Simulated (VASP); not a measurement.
## W5F: single point with PBEsol

System: W5F, a slab with vacuum.

```
CELL_PARAMETERS angstrom
3.15436 0.00000 0.00000
0.00000 3.15436 0.00000
0.00000 0.00000 25.30872
ATOMIC_POSITIONS crystal
W 0.50000 0.50000 0.33585
W 0.00000 0.00000 0.39817
W 0.50000 0.50000 0.45913
W 0.00000 0.00000 0.52330
W 0.50000 0.50000 0.57849
F 0.50000 0.00000 0.63545
```

```json
{
 "Program": "VASP 6.6.1",
 "Task": "single point",
 "Functional": "PBEsol",
 "Potentials or basis": "VASP PAW PBE potentials, release 64 (W_sv, F)",
 "Cutoff": "520 eV",
 "k mesh": "9 × 9 × 1",
 "Occupations": "gaussian, width 0.1 eV",
 "Spin": "no spin polarisation",
 "Dipole correction": "yes",
 "Further INCAR settings": "ALGO = Normal; EDIFF = 1e-07; NBANDS = 48"
}
```

```
Largest force          : 1.582 eV/Å
Band gap on the k mesh : zero (an odd number of electrons rules out a gap without spin polarisation)
```

Forces in eV/Å, atoms in the order of the input:
```
W    0.000  0.000  1.522
W    0.000  0.000 -1.483
W    0.000  0.000 -0.125
W    0.000  0.000 -1.582
W    0.000  0.000  1.550
F    0.000  0.000  0.116
```

Levels at points of the mesh, in eV from the Fermi level:
```csv
k point,band 36,band 37,band 38,band 39,band 40,band 41,band 42,band 43
"(0.00, 0.00, 0.00)",-0.68,-0.58,-0.27,-0.06,0.09,0.11,0.39,1.53
```

It took 4.5 min on 1 thread of Intel(R) Xeon(R) 6975P-C (Granite Rapids) (shared host), peak memory 0.45 GiB.

Caveat: the PAW data sets were made with another functional, which shifts forces and pressure a little; spin-orbit coupling is left out, which moves the levels of the heavy elements.
